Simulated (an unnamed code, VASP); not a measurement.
# One calculation of K, two programs

```xyz
1
Lattice="-3.8482 2.7487 2.7487 2.7487 -3.8482 2.7487 2.7487 2.7487 -3.8482" Properties=species:S:1:pos:R:3 pbc="T T T"
K     0.0000    0.0000    0.0000
```

Alike in both runs: task single point; functional PBEsol; k mesh 14 × 14 × 14; occupations gaussian, width 0.15 eV; no spin polarisation.

```csv
,VASP,unnamed code
version,VASP 6.6.1,unnamed code
potentials or method,"VASP PAW PBE potentials, release 64 (K_sv)","scalar-relativistic, plane waves, PAW"
plane-wave cutoff (eV),520,420
valence electrons in the cell,9,9
```

```tsv
	VASP	unnamed code	unnamed code less VASP
gap on the k mesh at the Fermi level (eV)	none	none	-
pressure (GPa)	1.5	1.4	-0.02
traceless stress, the component that is largest in VASP (GPa)	3.15	3.12	-0.031
```

VASP's potentials were made for PBE, not for PBEsol. A gap of «none» marks a metal or a gap that the smearing closes. With one functional, cell and mesh, what is left measures potentials, basis and numerics.

Cost of the runs:

|  | VASP | unnamed code |
| --- | --- | --- |
| wall time | not given | 8.6 s |
| run on | 1 core | 1 thread |
| processor | Intel Xeon Platinum 8375C (Ice Lake) | Arm Neoverse V2 |
| launch command | `mpirun -np 1 vasp_std > vasp.out` | `dft run input.yaml --threads 1 --pin off --max-ram 2560MiB --backend cpu --events-out ev --progress --plain --runs-dir out` |

Each run was timed once on a shared host, so it is rough. A run may also have computed things that aren't shown. The unnamed code was a development build. These times show the scale of the cost.
